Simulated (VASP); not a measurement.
# LaLu2N3 (I4/mmm) in VASP: single point with PBE

Aim: the single point of LaLu2N3 with PBE.

All numbers are computed with VASP 6.6.1; they aren't measurements. Logs are shortened: lines on timing, memory, paths and dates and some standing lists are left out, and cuts for length are marked.

## 1. The cell of the first run

The structure is tetragonal, space group I4/mmm (No. 139). The conventional cell has a = 5.103 Å, b = 5.103 Å, c = 8.901 Å, α = 90.00°, β = 90.00°, γ = 90.00°. Within 3.4 Å of La (site symmetry 4/mmm) lie 4 N at 2.55 Å and 8 Lu at 3.39 Å. Lu (site symmetry -4m2) has 2 N at 2.23 Å within 2.9 Å. N (site symmetry mmm) has 2 Lu at 2.23 Å and 2 La at 2.55 Å and 2 N at 2.55 Å within 2.9 Å. Within 3.4 Å of N (site symmetry 4/mmm) lie 4 N at 2.55 Å and 8 Lu at 3.39 Å.

The cell was generated, and may not be a known phase.

## 2. Single point, PBE

INCAR

```
SYSTEM = LaLu2N3
  PREC = Accurate
  ENCUT = 600
  EDIFF = 1E-6
  ISMEAR = 0
  SIGMA = 0.15
  LREAL = .False.
  LASPH = .True.
  NELM = 200
  ALGO = Normal
  ISIF = 2
  LWAVE = .False.
  LCHARG = .False.
  GGA = PE
  NBANDS = 47
  GGA_COMPAT = .False.
  LMAXMIX = 6
```

KPOINTS

```
regular mesh
0
Gamma
  3 3 3
  0 0 0
```

POSCAR

```
LaLu2N3
1.0
   -2.5516770135      2.5516770135      4.4504986392
    2.5516770135     -2.5516770135      4.4504986392
    2.5516770135      2.5516770135     -4.4504986392
La Lu N
1 2 3
Direct
    0.5000000000      0.5000000000      0.0000000000
    0.7500000000      0.2500000000      0.5000000000
    0.2500000000      0.7500000000      0.5000000000
    0.5000000000      0.0000000000      0.5000000000
    0.0000000000      0.5000000000      0.5000000000
    0.0000000000      0.0000000000      0.0000000000
```

Potentials or basis: VASP PAW PBE potentials, release 64 (La, Lu, N).

Started as:

```bash
$ cat potpaw_PBE.64/La/POTCAR potpaw_PBE.64/Lu/POTCAR potpaw_PBE.64/N/POTCAR > POTCAR
$ mpirun -np 1 vasp_std > vasp.out
```

OUTCAR:

```text
SYSTEM = LaLu2N3
   PREC = Accurate
   ENCUT = 600
   EDIFF = 1E-6
   ISMEAR = 0
   LREAL = .False.
   LASPH = .True.
   NELM = 200
   ISIF = 2
   GGA = PE

 ion  position               nearest neighbor table
   1  0.500  0.500  0.000-   4 2.55   5 2.55   4 2.55   5 2.55   3 3.39   2 3.39   2 3.39   3 3.39
                             3 3.39   2 3.39   2 3.39   3 3.39
   2  0.750  0.250  0.500-   4 2.23   5 2.23   1 3.39   1 3.39   1 3.39   1 3.39   3 3.61   3 3.61
                             3 3.61   3 3.61
   3  0.250  0.750  0.500-   4 2.23   5 2.23   1 3.39   1 3.39   1 3.39   1 3.39   2 3.61   2 3.61
                             2 3.61   2 3.61
   4  0.500  0.000  0.500-   2 2.23   3 2.23   1 2.55   1 2.55
   5  0.000  0.500  0.500-   2 2.23   3 2.23   1 2.55   1 2.55
   6  0.000  0.000  0.000-

  LATTYP: Found a body centered tetragonal cell.
 ALAT       =     5.1033540270
 C/A-ratio  =     1.7441465419

  Lattice vectors:

 A1 = (  -2.5516770135,   2.5516770135,   4.4504986392)
 A2 = (   2.5516770135,  -2.5516770135,   4.4504986392)
 A3 = (   2.5516770135,   2.5516770135,  -4.4504986392)

Analysis of symmetry for initial positions (statically):
=====================================================================
 Subroutine PRICEL returns:
 Original cell was already a primitive cell.

 Routine SETGRP: Setting up the symmetry group for a
 body centered tetragonal supercell.

 Subroutine GETGRP returns: Found 16 space group operations
 (whereof 16 operations were pure point group operations)
 out of a pool of 16 trial point group operations.

The static configuration has the point symmetry D_4h.

Analysis of symmetry for dynamics (positions and initial velocities):
=====================================================================
 Subroutine PRICEL returns:
 Original cell was already a primitive cell.

 Routine SETGRP: Setting up the symmetry group for a
 body centered tetragonal supercell.

 Subroutine GETGRP returns: Found 16 space group operations
 (whereof 16 operations were pure point group operations)
 out of a pool of 16 trial point group operations.

The dynamic configuration has the point symmetry D_4h.

 Subroutine INISYM returns: Found 16 space group operations
 (whereof 16 operations are pure point group operations),
 and found     1 'primitive' translations

----------------------------------------------------------------------------------------

                                     Primitive cell

  volume of cell :     115.9098

  direct lattice vectors                    reciprocal lattice vectors
    -2.551677013  2.551677013  4.450498639     0.000000000  0.195949565  0.112346962
     2.551677013 -2.551677013  4.450498639     0.195949565  0.000000000  0.112346962
     2.551677013  2.551677013 -4.450498639     0.195949565  0.195949565  0.000000000

  length of vectors
     5.729663978  5.729663978  5.729663978     0.225871804  0.225871804  0.277114532

  position of ions in fractional coordinates (direct lattice)
     0.500000000  0.500000000  0.000000000
     0.750000000  0.250000000  0.500000000
     0.250000000  0.750000000  0.500000000
     0.500000000  0.000000000  0.500000000
     0.000000000  0.500000000  0.500000000
     0.000000000  0.000000000  0.000000000

  ion indices of the primitive-cell ions
   primitive index   ion index
                 1           1
                 2           2
                 3           3
                 4           4
                 5           5
                 6           6

----------------------------------------------------------------------------------------

 KPOINTS: regular mesh

Automatic generation of k-mesh.
 Grid dimensions read from file:
 generate k-points for:    3    3    3

 Generating k-lattice:

  Cartesian coordinates                     Fractional coordinates (reciprocal lattice)
     0.000000000  0.065316522  0.037448987     0.333333333 -0.000000000  0.000000000
     0.065316522  0.000000000  0.037448987    -0.000000000  0.333333333  0.000000000
     0.065316522  0.065316522  0.000000000     0.000000000  0.000000000  0.333333333

  Length of vectors
     0.075290601  0.075290601  0.092371511

  Shift w.r.t. Gamma in fractional coordinates (k-lattice)
     0.000000000  0.000000000  0.000000000

 Subroutine IBZKPT returns following result:
 ===========================================

 Found      6 irreducible k-points:

 Following reciprocal coordinates:
            Coordinates               Weight
  0.000000  0.000000  0.000000      1.000000
  0.333333  0.000000 -0.000000      8.000000
  0.333333  0.333333 -0.000000      8.000000
 -0.333333  0.333333  0.000000      4.000000
 -0.333333  0.333333  0.333333      4.000000
 -0.333333 -0.333333  0.333333      2.000000
   k-points           NKPTS =      6   k-points in BZ     NKDIM =      6   number of bands    NBANDS=     47
   number of dos      NEDOS =    301   number of ions     NIONS =      6
   total plane-waves  NPLWV = 110592
   dimension x,y,z NGX =    48 NGY =   48 NGZ =   48
   dimension x,y,z NGXF=    96 NGYF=   96 NGZF=   96
   ions per type =               1   2   3
   NGX,Y,Z   is equivalent  to a cutoff of  13.93, 13.93, 13.93 a.u.
   NGXF,Y,Z  is equivalent  to a cutoff of  27.85, 27.85, 27.85 a.u.
 SYSTEM =  LaLu2N3
   PREC   = accura    normal or accurate (medium, high low for compatibility)
   ISTART =      0    job   : 0-new  1-cont  2-samecut
   ICHARG =      2    charge: 1-file 2-atom 10-const
   ISPIN  =      1    spin polarized calculation?
   LNONCOLLINEAR =      F non collinear calculations
   LSORBIT =      F    spin-orbit coupling
   LASPH  =      T    aspherical Exc in radial PAW
   ENCUT  =  600.0 eV  44.10 Ry    6.64 a.u.  11.44 11.44 11.44*2*pi/ulx,y,z
   NELM   =    200;   NELMIN=  2; NELMDL= -5     # of ELM steps
   EDIFF  = 0.1E-05   stopping-criterion for ELM
   LREAL  =      F    real-space projection
   EDIFFG = 0.1E-04   stopping-criterion for IOM
   NSW    =      0    number of steps for IOM
   IBRION =     -1    ionic relax: 0-MD 1-quasi-New 2-CG
   NFREE  =      0    steps in history (QN), initial steepest desc. (CG)
   ISIF   =      2    stress and relaxation
   ISYM   =      2    0-nonsym 1-usesym 2-fastsym
   POTIM  = 0.5000    time-step for ionic-motion
   TEBEG  =    0.0;   TEEND  =   0.0 temperature during run
   PSTRESS=    0.0 pullay stress
   NELECT =      76.0000    total number of electrons
   NUPDOWN=      -1.0000    fix difference up-down
   EMIN   =  10.00;   EMAX   =-10.00  energy-range for DOS
   EFERMI =   0.00;   METHOD = LEGACY
   ISMEAR =     0;   SIGMA  =   0.15  broadening in eV -4-tet -1-fermi 0-gaus
   EFERMI_NEDOS =   21; number of points for ismear=-14 and -15
   IALGO  =     38    algorithm
   IMIX   =      4    mixing-type and parameters
     AMIX     =   0.40;   BMIX     =  1.00
     AMIX_MAG =   1.60;   BMIX_MAG =  1.00
  volume/ion in A,a.u.               =      19.32       130.37
  Fermi-wavevector in a.u.,A,eV,Ry     =   1.422239  2.687643 27.521383  2.022765
  Thomas-Fermi vector in A             =   2.542964
   LORBIT       =      0    0 simple, 1 ext, 2 COOP (PROOUT), +10 PAW based schemes
   GGA     = PE    functional components
   LHFCALC =     F    Hartree Fock is set to
   AEXX    =    0.0000 exact exchange contribution
   IVDW    =     0    specifies the selected vdW correction
   LEPSILON=     F    determine dielectric tensor
   LRPA    =     F    only Hartree local field effects (RPA)
 non-spin polarized calculation
 Gauss-broadening in eV      SIGMA  =   0.15
  energy-cutoff  :      600.00
  volume of cell :      115.91
 maximum number of plane-waves:      3888
 NGX is ok and might be reduce to    48

 number of electron      76.0000012 magnetization

 Free energy of the ion-electron system (eV)
  ---------------------------------------------------
  ext. energy  EPLUGINS =         0.00000000
  ---------------------------------------------------
  free energy    TOTEN  =       -35.83691268 eV

  energy without entropy =      -35.74798249  energy(sigma->0) =      -35.79244759

 E-fermi :   4.1702     XC(G=0): -10.5433

 val. band max:        4.1512514237   @ k =  -0.3333  -0.3333   0.3333
 cond. band min:       4.1840556289   @ k =  -0.3333   0.3333   0.3333
 fundamental gap:      0.0328042052
 Fermi energy:         4.1702176350

 k-point     1 :       0.0000    0.0000    0.0000
  band No.  band energies     occupation
      1     -51.8436      2.00000
      2     -51.8323      2.00000
      3     -27.6883      2.00000
      4     -22.7612      2.00000
      5     -22.7612      2.00000
      6     -22.6103      2.00000
[... 39 lines left out ...]
     46       7.2048      0.00000
     47       7.3577      0.00000

 k-point     2 :       0.3333    0.0000   -0.0000
  band No.  band energies     occupation
      1     -51.8408      2.00000
      2     -51.8351      2.00000
      3     -27.6891      2.00000
      4     -22.7265      2.00000
      5     -22.7243      2.00000
      6     -22.6488      2.00000
[... 39 lines left out ...]
     46       6.9593      0.00000
     47       6.9704      0.00000

 k-point     3 :       0.3333    0.3333   -0.0000
  band No.  band energies     occupation
      1     -51.8392      2.00000
      2     -51.8367      2.00000
      3     -27.6882      2.00000
      4     -22.7746      2.00000
      5     -22.7388      2.00000
      6     -22.6370      2.00000
[... 39 lines left out ...]
     46       6.9127      0.00000
     47       7.1147      0.00000

 k-point     4 :      -0.3333    0.3333    0.0000
  band No.  band energies     occupation
      1     -51.8395      2.00000
      2     -51.8364      2.00000
      3     -27.6866      2.00000
      4     -22.7797      2.00000
      5     -22.7330      2.00000
      6     -22.6343      2.00000
[... 39 lines left out ...]
     46       6.8340      0.00000
     47       7.0723      0.00000

 k-point     5 :      -0.3333    0.3333    0.3333
  band No.  band energies     occupation
      1     -51.8405      2.00000
      2     -51.8354      2.00000
      3     -27.6924      2.00000
      4     -22.7284      2.00000
      5     -22.7253      2.00000
      6     -22.6497      2.00000
[... 39 lines left out ...]
     46       6.9059      0.00000
     47       7.3682      0.00000

 k-point     6 :      -0.3333   -0.3333    0.3333
  band No.  band energies     occupation
      1     -51.8434      2.00000
      2     -51.8326      2.00000
      3     -27.6949      2.00000
      4     -22.7658      2.00000
      5     -22.7658      2.00000
      6     -22.6074      2.00000
[... 39 lines left out ...]
     46       7.0589      0.00000
     47       7.3331      0.00000

------------------------ aborting loop because EDIFF is reached ----------------------------------------

  FORCE on cell =-STRESS in cart. coord.  units (eV):
  Direction    XX          YY          ZZ          XY          YZ          ZX
  --------------------------------------------------------------------------------------
  -------------------------------------------------------------------------------------
  Total       -0.0877249     -0.0877249      0.8050090      0.0000000      0.0000000      0.0000000
  in kB       -1.2125878     -1.2125878     11.1273372      0.0000000      0.0000000      0.0000000
  external PRESSURE =       2.9007205 kB  Pullay stress =       0.0000000 kB

 VOLUME and BASIS-vectors are now :
 -----------------------------------------------------------------------------
  energy-cutoff  :      600.00
  volume of cell :      115.91
      direct lattice vectors                 reciprocal lattice vectors
    -2.551677013  2.551677013  4.450498639     0.000000000  0.195949565  0.112346962
     2.551677013 -2.551677013  4.450498639     0.195949565  0.000000000  0.112346962
     2.551677013  2.551677013 -4.450498639     0.195949565  0.195949565  0.000000000

 POSITION                                       TOTAL-FORCE (eV/Angst)
 -----------------------------------------------------------------------------------
      0.00000      0.00000      4.45050         0.000000      0.000000     -0.000000
      0.00000      2.55168      2.22525        -0.000000     -0.000000     -0.000000
      2.55168      0.00000      2.22525         0.000000      0.000000      0.000000
      0.00000      2.55168      0.00000         0.000000      0.000000     -0.000000
      2.55168      0.00000      0.00000         0.000000      0.000000     -0.000000
      0.00000      0.00000      0.00000         0.000000      0.000000     -0.000000
 -----------------------------------------------------------------------------------
    total drift:                               -0.000000     -0.000000      0.000000

  FREE ENERGIE OF THE ION-ELECTRON SYSTEM (eV)
  ---------------------------------------------------
  free  energy   TOTEN  =       -35.8369126849 eV

  energy  without entropy=      -35.7479824860  energy(sigma->0) =      -35.79244759
```

It took 91 s on 1 thread of Intel Xeon (Emerald Rapids), shared host; peak memory 0.36 GiB.

What came out:

| Item | Value |
| --- | --- |
| Free energy | -35.8369 eV |
| Pressure | 0.3 GPa |
| Band gap on the k mesh | zero (bands 38 and 39 overlap by 0.16 eV) |

Levels at points of the mesh, in eV from the Fermi level:
| k point | band 35 | band 36 | band 37 | band 38 | band 39 | band 40 | band 41 | band 42 |
| --- | --- | --- | --- | --- | --- | --- | --- | --- |
| (0.00, 0.00, 0.00) | -0.92 | -0.92 | -0.53 | -0.23 | 0.61 | 0.61 | 1.45 | 1.45 |

Caveat: the k points lie up to 0.47 Å⁻¹ apart; semilocal functionals underestimate gaps, and a narrow one can read as zero; spin-orbit coupling is left out, which moves the levels of the heavy elements.

The gap in the log of VASP goes by the Fermi energy; the results here count the filled bands.